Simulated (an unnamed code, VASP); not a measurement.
Two plane-wave programs on C

```
C
1.0
     3.10561    0.00000    0.00000
     0.00000    3.10561    0.00000
     0.00000    0.00000    2.45177
C
4
Direct
  0.35417 0.00000 0.75000
  0.64583 0.00000 0.25000
  0.00000 0.35417 0.00000
  0.00000 0.64583 0.50000
```

Alike in both runs: functional PBE; k mesh 6 × 6 × 8; occupations gaussian, width 0.1 eV; no spin polarisation.

The unnamed code relaxed the structure, and its values are those at the end. VASP's run is a single point on that final structure, the one shown.

|  | VASP | unnamed code |
| --- | --- | --- |
| version | VASP 6.6.1 | unnamed code |
| potentials or method | VASP PAW PBE potentials, release 64 (C) | scalar-relativistic, plane waves, PAW |
| plane-wave cutoff (eV) | 600 | 420 |
| valence electrons in the cell | 16 | 16 |

```csv
,VASP,unnamed code,unnamed code less VASP
gap on the k mesh at the Fermi level (eV),1.07,1.08,+0.011
least direct gap on the mesh (eV),3.89,3.90,+0.003
pressure (GPa),0.2,0.1,-0.02
rms of the force components (eV/Å),0.012,0.000,-0.0118
```

How long it took:

|  | unnamed code | VASP |
| --- | --- | --- |
| wall time | 16 s | not given |
| run on | 1 thread | 1 core |
| processor | Arm Neoverse V1 | Intel Xeon 6975P-C (Granite Rapids) |
| launch command | `dft run input.yaml --threads 1 --pin off --max-ram 2560MiB --backend cpu --events-out ev --progress --plain --runs-dir out` | `mpirun -np 1 vasp_std > vasp.out` |

Each time is that of a single run on a host shared with other jobs, which can slow it. The unnamed code's time covers its whole relaxation, of 9 steps. The unnamed code was a development build.
